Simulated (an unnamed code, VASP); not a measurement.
## CuO in VASP and in the unnamed code

The input INCAR:

```
SYSTEM = CuO
  PREC = Accurate
  ENCUT = 820
  EDIFF = 1E-6
  ISMEAR = -1
  SIGMA = 0.03
  LREAL = .FALSE.
  LASPH = .TRUE.
  NELM = 200
  ALGO = Normal
  ISIF = 2
  LWAVE = .FALSE.
  LCHARG = .FALSE.
  ISPIN = 2
  MAGMOM = 0 0 0 0
  LORBIT = 11
  LMAXMIX = 4
  GGA = PE
  NBANDS = 37
  GGA_COMPAT = .FALSE.
```

Contents of KPOINTS:

```
regular mesh
0
G
  7 7 4
  0 0 0
```

Contents of POSCAR:

```
CuO
1.0
    2.3366000000     -1.7385000000      0.0000000000
    2.3366000000      1.7385000000      0.0000000000
   -0.7621600000      0.0000000000      5.0619400000
Cu O
2 2
Direct
    0.0000000000      0.5000000000      0.0000000000
    0.5000000000      0.0000000000      0.5000000000
    0.5483000000      0.4517000000      0.2500000000
    0.4517000000      0.5483000000      0.7500000000
```

Input for the unnamed code:

```yaml
crystal:
  lattice:
    - [2.3366, -1.7385, 0.0]
    - [2.3366, 1.7385, 0.0]
    - [-0.76216, 0.0, 5.06194]
  atoms:
    - { symbol: Cu, position: [0.0, 0.5, 0.0] }
    - { symbol: Cu, position: [0.5, 0.0, 0.5] }
    - { symbol: O, position: [0.5483, 0.4517, 0.25] }
    - { symbol: O, position: [0.4517, 0.5483, 0.75] }
hamiltonian:
  xc: pbe
  pseudopotentials: { kind: paw }
basis:
  ecutwfc: 420
kpoints:
  mp_grid: { grid: [7, 7, 4] }
scf:
  occupations: { method: fermi_dirac, width: 0.03 }
  lower_state_search: "off"
output:
  forces: true
  stress: true
magnetization:
  spin_polarized: true
```

Alike in both runs: task single point; functional PBE; k mesh 7 × 7 × 4; occupations fermi-dirac, width 0.03 eV; collinear spin.

|  | VASP | unnamed code |
| --- | --- | --- |
| version | VASP 6.6.1 | unnamed code |
| potentials or method | VASP PAW PBE potentials, release 64 (Cu_sv_GW, O) | PAW, plane waves, scalar-relativistic |
| plane-wave cutoff (eV) | 820 | 420 |
| valence electrons in the cell | 50 | 50 |

The unnamed code gave:

| Quantity | Value |
| --- | --- |
| pressure (GPa) | 7.1 |
| traceless stress, the component that is largest in VASP (GPa) | -2.34 |
| rms of the force components (eV/Å) | 0.066 |

Q: Which values does VASP return?

A: Pressure (GPa): 6.3; traceless stress, the component that is largest in VASP (GPa): -2.34; rms of the force components (eV/Å): 0.070.

Atom by atom the forces differ by 0.004 eV/Å (rms over components). The unnamed code's warnings: no starting moments.

Run times:

- unnamed code: 6.8 s of wall time on 2 threads of an Intel Xeon Platinum 8488C (Sapphire Rapids), started by `dft run input.yaml --threads 2 --pin off --max-ram 5120MiB --backend cpu --events-out ev --progress --plain --runs-dir out`.

Each time is that of a single run on a shared host, so it is rough. A run may also have computed things that aren't shown. The unnamed code was a development build. These times show the scale of the cost.
